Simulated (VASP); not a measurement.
# InSb in VASP: further runs

The runs below take InSb through single point, with PBE+D3(BJ).

All numbers are computed with VASP 6.6.1; they aren't measurements. Logs are shortened: lines on timing, memory, paths and dates and some standing lists are left out, and cuts for length are marked.

## 1. The cell of the first run

The cell holds a slab with vacuum, 4 atoms: a = 4.645 Å, b = 4.645 Å, c = 19.049 Å, α = 90.00°, β = 90.00°, γ = 120.00°.

## 2. Single point, PBE+D3(BJ)

File INCAR:

```
SYSTEM = InSb
ALGO = Normal
DIPOL = 0.5 0.5 0.385
EDIFF = 1E-6
ENCUT = 400
GGA = PE
GGA_COMPAT = .False.
IDIPOL = 3
ISIF = 2
ISMEAR = 0
IVDW = 12
LASPH = .True.
LCHARG = .False.
LDIPOL = .True.
LREAL = .False.
LWAVE = .False.
NBANDS = 26
NELM = 120
NELMDL = -8
PREC = Accurate
SIGMA = 0.05
```

File KPOINTS:

```
k-points
0
Gamma
  6 6 1
  0 0 0
```

File POSCAR:

```
InSb
1.0
    4.6453223757      0.0000000000      0.0000000000
   -2.3226611879      4.0229671861      0.0000000000
    0.0000000000      0.0000000000     19.0491149520
In Sb
2 2
Direct
    0.3333333333      0.6666666667      0.2768925217
    0.0000000000      1.0000000000      0.5327866926
    0.6666666667      0.3333333333      0.2362314476
    0.3333333333      0.6666666667      0.4921256184
```

Potentials or basis: VASP PAW PBE potentials, release 64 (In_d, Sb).

Launch:

```sh
cat potpaw_PBE.64/In_d/POTCAR potpaw_PBE.64/Sb/POTCAR > POTCAR
mpirun -np 1 vasp_std > vasp.out
```

OUTCAR:

```text
SYSTEM = InSb
   EDIFF = 1E-6
   ENCUT = 400
   GGA = PE
   ISIF = 2
   ISMEAR = 0
   IVDW = 12
   LASPH = .True.
   LREAL = .False.
   NELM = 120
   NELMDL = -8
   PREC = Accurate
 IVDW          = 12

 ion  position               nearest neighbor table
   1  0.333  0.667  0.277-   3 2.79   3 2.79   3 2.79
   2  0.000  0.000  0.533-   4 2.79   4 2.79   4 2.79
   3  0.667  0.333  0.236-   1 2.79   1 2.79   1 2.79
   4  0.333  0.667  0.492-   2 2.79   2 2.79   2 2.79

  LATTYP: Found a hexagonal cell.
 ALAT       =     4.6453223757
 C/A-ratio  =     4.1007089307

  Lattice vectors:

 A1 = (   4.6453223757,   0.0000000000,   0.0000000000)
 A2 = (  -2.3226611879,   4.0229671861,   0.0000000000)
 A3 = (   0.0000000000,   0.0000000000,  19.0491149520)

Analysis of symmetry for initial positions (statically):
=====================================================================
 Subroutine PRICEL returns:
 Original cell was already a primitive cell.

 Routine SETGRP: Setting up the symmetry group for a
 hexagonal supercell.

 Subroutine GETGRP returns: Found  6 space group operations
 (whereof  6 operations were pure point group operations)
 out of a pool of 24 trial point group operations.

The static configuration has the point symmetry C_3v.

Analysis of symmetry for dynamics (positions and initial velocities):
=====================================================================
 Subroutine PRICEL returns:
 Original cell was already a primitive cell.

 Routine SETGRP: Setting up the symmetry group for a
 hexagonal supercell.

 Subroutine GETGRP returns: Found  6 space group operations
 (whereof  6 operations were pure point group operations)
 out of a pool of 24 trial point group operations.

The dynamic configuration has the point symmetry C_3v.

 Subroutine INISYM returns: Found  6 space group operations
 (whereof  6 operations are pure point group operations),
 and found     1 'primitive' translations

----------------------------------------------------------------------------------------

                                     Primitive cell

  volume of cell :     355.9895

  direct lattice vectors                    reciprocal lattice vectors
     4.645322376  0.000000000  0.000000000     0.215270313  0.124286373  0.000000000
    -2.322661188  4.022967186  0.000000000     0.000000000  0.248572746  0.000000000
     0.000000000  0.000000000 19.049114952     0.000000000  0.000000000  0.052495877

  length of vectors
     4.645322376  4.645322376 19.049114952     0.248572746  0.248572746  0.052495877

  position of ions in fractional coordinates (direct lattice)
     0.333333333  0.666666667  0.276892522
     0.000000000  0.000000000  0.532786693
     0.666666667  0.333333333  0.236231448
     0.333333333  0.666666667  0.492125618

  ion indices of the primitive-cell ions
   primitive index   ion index
                 1           1
                 2           2
                 3           3
                 4           4

----------------------------------------------------------------------------------------

 KPOINTS: k-points

Automatic generation of k-mesh.
 Grid dimensions read from file:
 generate k-points for:    6    6    1

 Generating k-lattice:

  Cartesian coordinates                     Fractional coordinates (reciprocal lattice)
     0.035878385  0.020714395  0.000000000     0.166666667  0.000000000  0.000000000
     0.000000000  0.041428791  0.000000000     0.000000000  0.166666667  0.000000000
     0.000000000  0.000000000  0.052495877     0.000000000  0.000000000  1.000000000

  Length of vectors
     0.041428791  0.041428791  0.052495877

  Shift w.r.t. Gamma in fractional coordinates (k-lattice)
     0.000000000  0.000000000  0.000000000

 Subroutine IBZKPT returns following result:
 ===========================================

 Found      7 irreducible k-points:

 Following reciprocal coordinates:
            Coordinates               Weight
  0.000000  0.000000  0.000000      1.000000
  0.166667 -0.000000  0.000000      6.000000
  0.333333  0.000000  0.000000      6.000000
  0.500000 -0.000000  0.000000      3.000000
  0.166667  0.166667  0.000000      6.000000
  0.333333  0.166667  0.000000     12.000000
  0.333333  0.333333  0.000000      2.000000
   k-points           NKPTS =      7   k-points in BZ     NKDIM =      7   number of bands    NBANDS=     26
   number of dos      NEDOS =    301   number of ions     NIONS =      4
   total plane-waves  NPLWV = 113400
   dimension x,y,z NGX =    30 NGY =   30 NGZ =  126
   dimension x,y,z NGXF=    60 NGYF=   60 NGZF=  252
   ions per type =               2   2
   NGX,Y,Z   is equivalent  to a cutoff of  10.74, 10.74, 11.00 a.u.
   NGXF,Y,Z  is equivalent  to a cutoff of  21.47, 21.47, 21.99 a.u.
 SYSTEM =  InSb
   PREC   = accura    normal or accurate (medium, high low for compatibility)
   ISTART =      0    job   : 0-new  1-cont  2-samecut
   ICHARG =      2    charge: 1-file 2-atom 10-const
   ISPIN  =      1    spin polarized calculation?
   LNONCOLLINEAR =      F non collinear calculations
   LSORBIT =      F    spin-orbit coupling
   LASPH  =      T    aspherical Exc in radial PAW
   ENCUT  =  400.0 eV  29.40 Ry    5.42 a.u.   7.58  7.58 31.06*2*pi/ulx,y,z
   NELM   =    120;   NELMIN=  2; NELMDL= -8     # of ELM steps
   EDIFF  = 0.1E-05   stopping-criterion for ELM
   LREAL  =      F    real-space projection
   EDIFFG = 0.1E-04   stopping-criterion for IOM
   NSW    =      0    number of steps for IOM
   IBRION =     -1    ionic relax: 0-MD 1-quasi-New 2-CG
   NFREE  =      0    steps in history (QN), initial steepest desc. (CG)
   ISIF   =      2    stress and relaxation
   ISYM   =      2    0-nonsym 1-usesym 2-fastsym
   POTIM  = 0.5000    time-step for ionic-motion
   TEBEG  =    0.0;   TEEND  =   0.0 temperature during run
   PSTRESS=    0.0 pullay stress
   NELECT =      36.0000    total number of electrons
   NUPDOWN=      -1.0000    fix difference up-down
   EMIN   =  10.00;   EMAX   =-10.00  energy-range for DOS
   EFERMI =   0.00;   METHOD = LEGACY
   ISMEAR =     0;   SIGMA  =   0.05  broadening in eV -4-tet -1-fermi 0-gaus
   EFERMI_NEDOS =   21; number of points for ismear=-14 and -15
   IALGO  =     38    algorithm
   IMIX   =      4    mixing-type and parameters
     AMIX     =   0.40;   BMIX     =  1.00
     AMIX_MAG =   1.60;   BMIX_MAG =  1.00
  volume/ion in A,a.u.               =      89.00       600.58
  Fermi-wavevector in a.u.,A,eV,Ry     =   0.762717  1.441326  7.915010  0.581737
  Thomas-Fermi vector in A             =   1.862240
   LORBIT       =      0    0 simple, 1 ext, 2 COOP (PROOUT), +10 PAW based schemes
   GGA     = PE    functional components
   LHFCALC =     F    Hartree Fock is set to
   AEXX    =    0.0000 exact exchange contribution
   IVDW    =    12    specifies the selected vdW correction
   LEPSILON=     F    determine dielectric tensor
   LRPA    =     F    only Hartree local field effects (RPA)
 non-spin polarized calculation
 Gauss-broadening in eV      SIGMA  =   0.05
  energy-cutoff  :      400.00
  volume of cell :      355.99
 maximum number of plane-waves:      6493
   NGX = 15   NGY = 15   NGZ = 63

 number of electron      36.0000015 magnetization

 dipolmoment           0.000000      0.000000     -0.150040 electrons x Angstroem

 Free energy of the ion-electron system (eV)
  ---------------------------------------------------
  ext. energy  EPLUGINS =         0.00000000
  ---------------------------------------------------
  free energy    TOTEN  =       -12.46933020 eV

  energy without entropy =      -12.46787735  energy(sigma->0) =      -12.46860378

 E-fermi :  -0.7858     XC(G=0):  -4.1985

 val. band max:       -0.8260522174   @ k =   0.0000   0.0000   0.0000
 cond. band min:      -0.7624634941   @ k =   0.0000   0.0000   0.0000
 fundamental gap:      0.0635887233
 Fermi energy:        -0.7857631097

 k-point     1 :       0.0000    0.0000    0.0000
  band No.  band energies     occupation
      1     -15.7681      2.00000
      2     -15.7047      2.00000
      3     -15.7047      2.00000
      4     -15.6299      2.00000
      5     -15.6299      2.00000
      6     -15.0378      2.00000
[... 18 lines left out ...]
     25       3.2825      0.00000
     26       3.2825      0.00000

 k-point     2 :       0.1667   -0.0000    0.0000
  band No.  band energies     occupation
      1     -15.7635      2.00000
      2     -15.7106      2.00000
      3     -15.7038      2.00000
      4     -15.6326      2.00000
      5     -15.6241      2.00000
      6     -15.0338      2.00000
[... 18 lines left out ...]
     25       3.2903      0.00000
     26       3.4681      0.00000

 k-point     3 :       0.3333    0.0000    0.0000
  band No.  band energies     occupation
      1     -15.7565      2.00000
      2     -15.7203      2.00000
      3     -15.7028      2.00000
      4     -15.6379      2.00000
      5     -15.6116      2.00000
      6     -15.0292      2.00000
[... 18 lines left out ...]
     25       4.4472      0.00000
     26       4.5243      0.00000

 k-point     4 :       0.5000   -0.0000    0.0000
  band No.  band energies     occupation
      1     -15.7552      2.00000
      2     -15.7230      2.00000
      3     -15.7025      2.00000
      4     -15.6405      2.00000
      5     -15.6050      2.00000
      6     -15.0297      2.00000
[... 18 lines left out ...]
     25       4.6892      0.00000
     26       4.9794      0.00000

 k-point     5 :       0.1667    0.1667    0.0000
  band No.  band energies     occupation
      1     -15.7570      2.00000
      2     -15.7183      2.00000
      3     -15.7035      2.00000
      4     -15.6359      2.00000
      5     -15.6157      2.00000
      6     -15.0288      2.00000
[... 18 lines left out ...]
     25       3.6169      0.00000
     26       4.0923      0.00000

 k-point     6 :       0.3333    0.1667    0.0000
  band No.  band energies     occupation
      1     -15.7515      2.00000
      2     -15.7242      2.00000
      3     -15.7040      2.00000
      4     -15.6388      2.00000
      5     -15.6076      2.00000
      6     -15.0260      2.00000
[... 18 lines left out ...]
     25       4.2412      0.00000
     26       4.7781      0.00000

 k-point     7 :       0.3333    0.3333    0.0000
  band No.  band energies     occupation
      1     -15.7464      2.00000
      2     -15.7274      2.00000
      3     -15.7055      2.00000
      4     -15.6383      2.00000
      5     -15.6074      2.00000
      6     -15.0224      2.00000
[... 18 lines left out ...]
     25       4.4715      0.00000
     26       4.7625      0.00000

------------------------ aborting loop because EDIFF is reached ----------------------------------------

 vacuum level on the upper side and lower side of the slab       (xc-potential included)        -0.709         0.589

 Edisp (eV)   -0.74179

 E8    (eV) :    -0.3649

  FORCE on cell =-STRESS in cart. coord.  units (eV):
  Direction    XX          YY          ZZ          XY          YZ          ZX
  --------------------------------------------------------------------------------------
  -------------------------------------------------------------------------------------
  Total       0.04145     0.04145    -1.19068    -0.00000     0.00000     0.00000
  in kB       0.18654     0.18654    -5.35881    -0.00000     0.00000     0.00000
  external pressure =       -1.66 kB  Pullay stress =        0.00 kB

 VOLUME and BASIS-vectors are now :
 -----------------------------------------------------------------------------
  energy-cutoff  :      400.00
  volume of cell :      355.99
      direct lattice vectors                 reciprocal lattice vectors
     4.645322376  0.000000000  0.000000000     0.215270313  0.124286373  0.000000000
    -2.322661188  4.022967186  0.000000000     0.000000000  0.248572746  0.000000000
     0.000000000  0.000000000 19.049114952     0.000000000  0.000000000  0.052495877

 POSITION                                       TOTAL-FORCE (eV/Angst)
 -----------------------------------------------------------------------------------
     -0.00000      2.68198      5.27456         0.000000     -0.000000      0.285799
      0.00000      0.00000     10.14911        -0.000000     -0.000000     -0.062864
      2.32266      1.34099      4.50000         0.000000     -0.000000     -0.014171
     -0.00000      2.68198      9.37456        -0.000000      0.000000     -0.208763
 -----------------------------------------------------------------------------------
    total drift:                                0.000001     -0.000000     -0.001402

  FREE ENERGIE OF THE ION-ELECTRON SYSTEM (eV)
  ---------------------------------------------------
  free  energy   TOTEN  =       -13.2111214319 eV

  energy  without entropy=      -13.2096685908  energy(sigma->0) =      -13.21039501

 vacuum level on the upper side and lower side of the slab         2.839         4.222
```

Wall time 71 s (1 thread of Intel Xeon (Emerald Rapids), shared host); peak memory 0.34 GiB.

What came out:

```
Free energy                : -13.2111 eV
Largest force              : 0.286 eV/Å
Band gap on the k mesh     : 0.06 eV
Dispersion energy per atom : -0.185 eV
```

Forces on the atoms (eV/Å):
```
In   0.000  0.000  0.286
In   0.000  0.000 -0.063
Sb   0.000  0.000 -0.014
Sb   0.000  0.000 -0.209
```

Levels at points of the mesh, in eV from the valence-band top:
```
           k point  band 16  band 17  band 18  band 19  band 20  band 21
(0.00, 0.00, 0.00)    -0.73     0.00     0.00     0.06     0.74     2.00
(0.50, 0.00, 0.00)    -1.40    -1.16    -0.54     0.57     1.40     1.60
```

Caveat: semilocal functionals underestimate gaps, and a narrow one can read as zero; spin-orbit coupling is left out, which moves the levels of the heavy elements.

## 3. Single point, PBE+D3(BJ) (layers slid over each other)

File INCAR:

```
SYSTEM = InSb
PREC = Accurate ; ENCUT = 400
EDIFF = 1E-6 ; ISMEAR = 0
SIGMA = 0.05 ; LREAL = .FALSE.
LASPH = .TRUE. ; NELM = 120
ALGO = Normal ; ISIF = 2
LWAVE = .FALSE. ; LCHARG = .FALSE.
LDIPOL = .TRUE. ; IDIPOL = 3
DIPOL = 0.5 0.5 0.385 ; GGA = PE
IVDW = 12 ; NBANDS = 26
GGA_COMPAT = .FALSE. ; NELMDL = -8
```

File KPOINTS:

```
Automatic mesh
0
G
  6 6 1
  0 0 0
```

File POSCAR:

```
InSb
1.0
    4.6453223757      0.0000000000      0.0000000000
   -2.3226611879      4.0229671861      0.0000000000
    0.0000000000      0.0000000000     19.0491149520
In Sb
2 2
Direct
    0.3333333333      0.6666666667      0.2768925217
    0.6666666667      1.3333333333      0.5327866926
    0.6666666667      0.3333333333      0.2362314476
    1.0000000000      1.0000000000      0.4921256184
```

Potentials or basis: VASP PAW PBE potentials, release 64 (In_d, Sb).

Launch:

```sh
cat potpaw_PBE.64/In_d/POTCAR potpaw_PBE.64/Sb/POTCAR > POTCAR
mpirun -np 1 vasp_std > vasp.out
```

OUTCAR:

```text
SYSTEM = InSb
   PREC = Accurate
   ENCUT = 400
   EDIFF = 1E-6
   ISMEAR = 0
   LREAL = .FALSE.
   LASPH = .TRUE.
   NELM = 120
   ISIF = 2
   GGA = PE
   IVDW = 12
   NELMDL = -8
 IVDW          = 12

 ion  position               nearest neighbor table
   1  0.333  0.667  0.277-   3 2.79   3 2.79   3 2.79
   2  0.667  0.333  0.533-   4 2.79   4 2.79   4 2.79
   3  0.667  0.333  0.236-   1 2.79   1 2.79   1 2.79
   4  0.000  0.000  0.492-   2 2.79   2 2.79   2 2.79

[... 391 lines left out ...]
  Direction    XX          YY          ZZ          XY          YZ          ZX
  --------------------------------------------------------------------------------------
  -------------------------------------------------------------------------------------
  Total      -0.17399    -0.17399    -0.70191     0.00000     0.00000    -0.00000
  in kB      -0.78307    -0.78307    -3.15904     0.00000     0.00000    -0.00000
  external pressure =       -1.58 kB  Pullay stress =        0.00 kB

 VOLUME and BASIS-vectors are now :
 -----------------------------------------------------------------------------
  energy-cutoff  :      400.00
  volume of cell :      355.99
      direct lattice vectors                 reciprocal lattice vectors
     4.645322376  0.000000000  0.000000000     0.215270313  0.124286373  0.000000000
    -2.322661188  4.022967186  0.000000000     0.000000000  0.248572746  0.000000000
     0.000000000  0.000000000 19.049114952     0.000000000  0.000000000  0.052495877

 POSITION                                       TOTAL-FORCE (eV/Angst)
 -----------------------------------------------------------------------------------
     -0.00000      2.68198      5.27456         0.000000     -0.000000      0.125651
      2.32266      1.34099     10.14911        -0.000000      0.000000     -0.020333
      2.32266      1.34099      4.50000        -0.000000     -0.000000      0.026357
      0.00000      0.00000      9.37456        -0.000000     -0.000000     -0.131675
 -----------------------------------------------------------------------------------
    total drift:                                0.000001     -0.000000     -0.001381

  FREE ENERGIE OF THE ION-ELECTRON SYSTEM (eV)
  ---------------------------------------------------
  free  energy   TOTEN  =       -13.1450819472 eV

  energy  without entropy=      -13.1450671943  energy(sigma->0) =      -13.14507457

 vacuum level on the upper side and lower side of the slab         2.966         4.182
```

stdout:

```text
POSCAR found type information on POSCAR InSb
 POSCAR found :  2 types and       4 ions
 scaLAPACK will be used
 LDA part: xc-table for (Slater+PW92), standard interpolation
 POSCAR, INCAR and KPOINTS ok, starting setup
 FFT: planning ... GRIDC
 FFT: planning ... GRID_SOFT
 FFT: planning ... GRID
 WAVECAR not read
 entering main loop
```

Wall time 88 s (1 thread of Intel Xeon 8481C, shared host); peak memory 0.34 GiB.

What came out:

```yaml
Free_energy: -13.1451 eV
Largest_force: 0.132 eV/Å
Band_gap_on_the_k_mesh: 0.22 eV
Dispersion_energy_per_atom: -0.187 eV
```

Forces in eV/Å, atoms in the order of the input:
```
In   0.000  0.000  0.126
In   0.000  0.000 -0.020
Sb   0.000  0.000  0.026
Sb   0.000  0.000 -0.132
```

Caveat: the cell differs from its parent crystal (layers slid over each other); semilocal functionals underestimate gaps, and a narrow one can read as zero; spin-orbit coupling is left out, which moves the levels of the heavy elements.
